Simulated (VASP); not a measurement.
# GaN (R3m) in VASP: G0W0 quasiparticle levels with PBE

Aim: the G0W0 quasiparticle levels of GaN with PBE.

All numbers are computed with VASP 6.6.1; they aren't measurements. Logs are shortened: lines on timing, memory, paths and dates and some standing lists are left out, and cuts for length are marked.

### Step 1. The cell of the first run

Symmetry: R3m, No. 160, trigonal system. Conventional cell: a = 3.149 Å, b = 3.149 Å, c = 7.825 Å, α = 90.00°, β = 90.00°, γ = 120.00°. Ga (site symmetry 3m) has 4 N at 1.94 Å within 2.6 Å. Within 2.6 Å of N (site symmetry 3m) lie 4 Ga at 1.94 Å.

### Step 2. G0W0 quasiparticle levels, PBE

The input, POSCAR:

```
GaN
1.0
    0.0215465101      2.2480095258      2.2480095258
    2.2480095258      0.0215465101      2.2480095258
    2.2480095258      2.2480095258      0.0215465101
Ga N
1 1
Direct
    0.0007339372      0.0007339372      0.0007339372
    0.2492660628      0.2492660628      0.2492660628
```

The input, INCAR.step1:

```
SYSTEM = GaN
PREC = Accurate
ENCUT = 500
EDIFF = 1E-8
ISMEAR = 0
SIGMA = 0.01
LREAL = .False.
LASPH = .True.
NELM = 100
ALGO = Normal
LWAVE = .True.
LCHARG = .False.
GGA = PE
```

The input, INCAR.step2:

```
SYSTEM = GaN
PREC = Accurate
ENCUT = 500
EDIFF = 1E-8
ISMEAR = 0
SIGMA = 0.01
LREAL = .False.
LASPH = .True.
NELM = 1
ALGO = Exact
LWAVE = .True.
LCHARG = .False.
GGA = PE
NBANDS = 102
LOPTICS = .True.
ISTART = 1
```

The input, INCAR.step3:

```
SYSTEM = GaN
PREC = Accurate
ENCUT = 500
EDIFF = 1E-8
ISMEAR = 0
SIGMA = 0.01
LREAL = .False.
LASPH = .True.
ALGO = EVGW0
LWAVE = .False.
LCHARG = .False.
GGA = PE
NELMGW = 1
NBANDS = 102
ENCUTGW = 150.0
NOMEGA = 96
PRECFOCK = Fast
ISTART = 1
NBANDSGW = 17
OMEGAMAX = 20
```

The input, KPOINTS:

```
Automatic mesh
0
Gamma
  6 6 6
  0 0 0
```

Potentials or basis: VASP PAW PBE potentials, release 64 (Ga_d_GW, N_GW).

The run is started by

```
$ cat potpaw_PBE.64/Ga_d_GW/POTCAR potpaw_PBE.64/N_GW/POTCAR > POTCAR
$ cp INCAR.step1 INCAR
$ mpirun -np 1 vasp_std > vasp.out
$ cp INCAR.step2 INCAR
$ mpirun -np 1 vasp_std > vasp.out
$ cp INCAR.step3 INCAR
$ mpirun -np 1 vasp_std > vasp.out
```

OUTCAR:

```text
SYSTEM = GaN
   PREC = Accurate
   ENCUT = 500
   EDIFF = 1E-8
   ISMEAR = 0
   LREAL = .False.
   LASPH = .True.
   GGA = PE
   NELMGW = 1
   ENCUTGW = 150.0
   PRECFOCK = Fast
   ISTART = 1

 ion  position               nearest neighbor table
   1  0.001  0.001  0.001-   2 1.94   2 1.94   2 1.94   2 1.94
   2  0.249  0.249  0.249-   1 1.94   1 1.94   1 1.94   1 1.94

  LATTYP: Found a trigonal (rhomboedric) cell.
 ALAT       =     3.1792385737
 COS(alpha) =     0.5095613000

  Lattice vectors:

 A1 = (   0.0215465101,   2.2480095258,   2.2480095258)
 A2 = (   2.2480095258,   0.0215465101,   2.2480095258)
 A3 = (   2.2480095258,   2.2480095258,   0.0215465101)

Analysis of symmetry for initial positions (statically):
=====================================================================
 Subroutine PRICEL returns:
 Original cell was already a primitive cell.

 Routine SETGRP: Setting up the symmetry group for a
 trigonal (rhombohedral) supercell.

 Subroutine GETGRP returns: Found  6 space group operations
 (whereof  6 operations were pure point group operations)
 out of a pool of 12 trial point group operations.

The static configuration has the point symmetry C_3v.

Analysis of symmetry for dynamics (positions and initial velocities):
=====================================================================
 Subroutine PRICEL returns:
 Original cell was already a primitive cell.

 Routine SETGRP: Setting up the symmetry group for a
 trigonal (rhombohedral) supercell.

 Subroutine GETGRP returns: Found  6 space group operations
 (whereof  6 operations were pure point group operations)
 out of a pool of 12 trial point group operations.

The dynamic configuration has the point symmetry C_3v.

 Subroutine INISYM returns: Found  6 space group operations
 (whereof  6 operations are pure point group operations),
 and found     1 'primitive' translations

----------------------------------------------------------------------------------------

                                     Primitive cell

  volume of cell :      22.3942

  direct lattice vectors                    reciprocal lattice vectors
     0.021546510  2.248009526  2.248009526    -0.225642530  0.223500345  0.223500345
     2.248009526  0.021546510  2.248009526     0.223500345 -0.225642530  0.223500345
     2.248009526  2.248009526  0.021546510     0.223500345  0.223500345 -0.225642530

  length of vectors
     3.179238574  3.179238574  3.179238574     0.388354683  0.388354683  0.388354683

  position of ions in fractional coordinates (direct lattice)
     0.000733937  0.000733937  0.000733937
     0.249266063  0.249266063  0.249266063

  ion indices of the primitive-cell ions
   primitive index   ion index
                 1           1
                 2           2

----------------------------------------------------------------------------------------

 KPOINTS: Automatic mesh

Automatic generation of k-mesh.
 Grid dimensions read from file:
 generate k-points for:    6    6    6

 Generating k-lattice:

  Cartesian coordinates                     Fractional coordinates (reciprocal lattice)
    -0.037607088  0.037250057  0.037250057     0.166666667  0.000000000 -0.000000000
     0.037250057 -0.037607088  0.037250057     0.000000000  0.166666667 -0.000000000
     0.037250057  0.037250057 -0.037607088     0.000000000  0.000000000  0.166666667

  Length of vectors
     0.064725780  0.064725780  0.064725780

  Shift w.r.t. Gamma in fractional coordinates (k-lattice)
     0.000000000  0.000000000  0.000000000

 Subroutine IBZKPT returns following result:
 ===========================================

 Found     32 irreducible k-points:

 Following reciprocal coordinates:
            Coordinates               Weight
  0.000000  0.000000  0.000000      1.000000
  0.166667 -0.000000 -0.000000      6.000000
  0.333333  0.000000  0.000000      6.000000
  0.500000  0.000000 -0.000000      3.000000
  0.166667  0.166667 -0.000000      6.000000
  0.333333  0.166667 -0.000000     12.000000
[... 16 lines left out ...]
  0.500000  0.500000  0.166667      6.000000
 -0.333333  0.500000  0.166667     12.000000
 [... further k-points ...]
   k-points           NKPTS =     32   k-points in BZ     NKDIM =    216   number of bands    NBANDS=    102
   number of dos      NEDOS =    301   number of ions     NIONS =      2
   total plane-waves  NPLWV =  13824
   dimension x,y,z NGX =    24 NGY =   24 NGZ =   24
   dimension x,y,z NGXF=    48 NGYF=   48 NGZF=   48
   ions per type =               1   1
   NGX,Y,Z   is equivalent  to a cutoff of  12.55, 12.55, 12.55 a.u.
   NGXF,Y,Z  is equivalent  to a cutoff of  25.10, 25.10, 25.10 a.u.
 SYSTEM =  GaN
   PREC   = accura    normal or accurate (medium, high low for compatibility)
   ISTART =      1    job   : 0-new  1-cont  2-samecut
   ICHARG =      0    charge: 1-file 2-atom 10-const
   ISPIN  =      1    spin polarized calculation?
   LNONCOLLINEAR =      F non collinear calculations
   LSORBIT =      F    spin-orbit coupling
   LASPH  =      T    aspherical Exc in radial PAW
   ENCUT  =  500.0 eV  36.75 Ry    6.06 a.u.   5.80  5.80  5.80*2*pi/ulx,y,z
   NELM   =     60;   NELMIN=  2; NELMDL=  0     # of ELM steps
   EDIFF  = 0.1E-07   stopping-criterion for ELM
   LREAL  =      F    real-space projection
   EDIFFG = 0.1E-06   stopping-criterion for IOM
   NSW    =      0    number of steps for IOM
   IBRION =     -1    ionic relax: 0-MD 1-quasi-New 2-CG
   NFREE  =      0    steps in history (QN), initial steepest desc. (CG)
   ISIF   =      0    stress and relaxation
   ISYM   =      3    0-nonsym 1-usesym 2-fastsym
   POTIM  = 0.5000    time-step for ionic-motion
   TEBEG  =    0.0;   TEEND  =   0.0 temperature during run
   PSTRESS=    0.0 pullay stress
   NELECT =      18.0000    total number of electrons
   NUPDOWN=      -1.0000    fix difference up-down
   EMIN   =  10.00;   EMAX   =-10.00  energy-range for DOS
   EFERMI =   0.00;   METHOD = LEGACY
   ISMEAR =     0;   SIGMA  =   0.01  broadening in eV -4-tet -1-fermi 0-gaus
   EFERMI_NEDOS =   21; number of points for ismear=-14 and -15
   IALGO  =     38    algorithm
   IMIX   =      4    mixing-type and parameters
     AMIX     =   0.40;   BMIX     =  1.00
     AMIX_MAG =   1.60;   BMIX_MAG =  1.00
  volume/ion in A,a.u.               =      11.20        75.56
  Fermi-wavevector in a.u.,A,eV,Ry     =   1.522137  2.876423 31.523369  2.316902
  Thomas-Fermi vector in A             =   2.630758
   LORBIT       =      0    0 simple, 1 ext, 2 COOP (PROOUT), +10 PAW based schemes
   GGA     = PE    functional components
   LHFCALC =     T    Hartree Fock is set to
   PRECFOCK=fast      Normal, Fast or Accurate (Low or Medium for compatibility)
   ENCUT4O =  -1.0   cutoff for four orbital integrals eV
   NKREDX  =     1    reduce k-point grid by
   NKREDY  =     1    reduce k-point grid by
   NKREDZ  =     1    reduce k-point grid by
   AEXX    =    1.0000 exact exchange contribution
   HFSCREEN=    0.0000 screening length (either q_TF or 0.3 A-1)
   HFSCREENC=   0.0000 screening length for correlation (either q_TF or 0.3 A-1)
   ENCUTFOCK=  -1.0 apply spherical cutoff to Coloumb kernel
   IVDW    =     0    specifies the selected vdW correction
   LEPSILON=     F    determine dielectric tensor
   LRPA    =     F    only Hartree local field effects (RPA)
   LRPAFORCE           =     F    calculate RPA forces
   ENCUTGW             = 150.0    cutoff for response function in eV
   ENCUTGWSOFT         = 120.0    soft cutoff for Coulomb kernel in GW response function in eV
   ENCUTLF             =  -1.0    cutoff for local field effects
   NELMGW              =     1    number of iterations in solving QP/BSE equation
   NELMHF              =     1    number of iterations in the inner HF iteration
   NKREDLFX            =     1    NKREDLFY  =   1   NKREDLFZ  =   1
 non-spin polarized calculation
 Gauss-broadening in eV      SIGMA  =   0.01
  energy-cutoff  :      500.00
  volume of cell :       22.39
 maximum number of plane-waves:       584
  NGX = 14; NGY = 14; NGZ = 14
   NGX = 11   NGY = 11   NGZ = 11
 maximum number of plane-waves:       101
 NGX is ok and might be reduce to    14

 QP shifts <psi_nk| G(iteration)W_0 |psi_nk>: iteration 1
 for sc-GW calculations column KS-energies equals QP-energies in previous step
 and V_xc(KS)=  KS-energies - (<T + V_ion + V_H > + <T+V_H+V_ion>^1  + <V_x>^1)

 k-point   1 :       0.0000    0.0000    0.0000
  band No.  KS-energies  QP-energies   sigma(KS)   V_xc(KS)     V^pw_x(r,r')   Z            occupation Imag(sigma)

      1     -10.7837     -11.8690     -16.5206     -14.8796     -24.6500       0.6614       2.0000       0.9784
      2      -8.1822     -11.0865     -25.4414     -21.4574     -34.7436       0.7290       2.0000       0.1618
      3      -8.1768     -11.0841     -25.4650     -21.4754     -34.7724       0.7287       2.0000       0.1630
      4      -8.1768     -11.0841     -25.4650     -21.4754     -34.7724       0.7287       2.0000       0.1630
      5      -7.8399     -10.8577     -25.9064     -21.8054     -35.1817       0.7359       2.0000       0.1072
      6      -7.8399     -10.8577     -25.9064     -21.8054     -35.1817       0.7359       2.0000       0.1072
[... 9 lines left out ...]
     16      24.3371      24.5890      -9.4082      -9.7308      -3.0228       0.7809       0.0000      -0.6473
     17      24.3371      24.5890      -9.4082      -9.7308      -3.0228       0.7809       0.0000      -0.6473

 k-point   2 :       0.1667   -0.0000   -0.0000
  band No.  KS-energies  QP-energies   sigma(KS)   V_xc(KS)     V^pw_x(r,r')   Z            occupation Imag(sigma)

      1     -10.4869     -11.6513     -17.1373     -15.4017     -25.3025       0.6709       2.0000       0.9385
      2      -8.1455     -11.0571     -25.4939     -21.5016     -34.8032       0.7293       2.0000       0.1603
      3      -8.1404     -11.0545     -25.5135     -21.5175     -34.8278       0.7293       2.0000       0.1619
      4      -8.0525     -10.8724     -24.9225     -21.0575     -34.0889       0.7296       2.0000       0.1982
      5      -7.8421     -10.8557     -25.8981     -21.7991     -35.1756       0.7352       2.0000       0.1082
      6      -7.8421     -10.8557     -25.8981     -21.7991     -35.1756       0.7352       2.0000       0.1082
[... 9 lines left out ...]
     16      22.3815      22.8078     -10.1709     -10.7114      -4.4525       0.7888       0.0000      -0.3498
     17      26.2776      26.9559      -9.7772     -10.6477      -3.0859       0.7792       0.0000      -0.7322

 k-point   3 :       0.3333    0.0000    0.0000
  band No.  KS-energies  QP-energies   sigma(KS)   V_xc(KS)     V^pw_x(r,r')   Z            occupation Imag(sigma)
[... 421 lines left out ...]
      1      -9.6774     -11.5594     -21.3897     -18.7044     -30.1975       0.7009       2.0000       0.5777
      2      -8.0591     -10.9886     -25.3669     -21.3626     -34.5696       0.7316       2.0000       0.1430
      3      -7.9120     -10.8848     -25.8227     -21.7693     -35.1696       0.7334       2.0000       0.1450
      4      -7.9120     -10.8848     -25.8227     -21.7693     -35.1696       0.7334       2.0000       0.1450
      5      -7.7779     -10.7996     -25.9835     -21.8844     -35.2926       0.7372       2.0000       0.1110
      6      -6.3269      -8.3884     -22.3538     -19.5138     -30.6131       0.7259       2.0000       0.3849
[... 9 lines left out ...]
     16      28.0922      28.9235     -11.6185     -12.6745      -4.5005       0.7872       0.0000      -1.0420
     17      30.3942      31.0461      -9.8095     -10.6244      -3.1456       0.8000       0.0000      -0.9428

 k-point  24 :      -0.3333    0.5000    0.1667
  band No.  KS-energies  QP-energies   sigma(KS)   V_xc(KS)     V^pw_x(r,r')   Z            occupation Imag(sigma)

      1      -9.6429     -11.5811     -21.6813     -18.9207     -30.5399       0.7021       2.0000       0.5498
      2      -8.0445     -10.9836     -25.4082     -21.3968     -34.6170       0.7327       2.0000       0.1401
      3      -7.9632     -10.9322     -25.7568     -21.7053     -35.1008       0.7328       2.0000       0.1463
      4      -7.8497     -10.8410     -25.9241     -21.8538     -35.2778       0.7349       2.0000       0.1378
      5      -7.7989     -10.8148     -25.9487     -21.8518     -35.2534       0.7362       2.0000       0.1131
      6      -5.9226      -7.9374     -22.6152     -19.8438     -30.8606       0.7270       2.0000       0.3816
[... 9 lines left out ...]
     16      28.6322      29.5017     -11.7224     -12.8295      -4.5555       0.7854       0.0000      -1.0634
     17      30.0360      31.0002     -11.3700     -12.5868      -4.5934       0.7924       0.0000      -0.9250

 [... further k-points ...]
```

Run time: 26 min. Hardware: 1 thread of Intel Xeon 8259CL, shared host; peak memory 0.58 GiB.

What came out:

* Quasiparticle gap: 2.99 eV
* Least direct quasiparticle gap: 2.99 eV
* Band gap of the starting levels on the mesh: 1.83 eV
* Least direct gap of the starting levels on the mesh: 1.83 eV

Caveat: the k points lie up to 0.41 Å⁻¹ apart; bands, screening cutoff and mesh are small and nothing is extrapolated, so the quasiparticle values aren't converged; the structure was generated, so it needn't be the stable form of GaN.
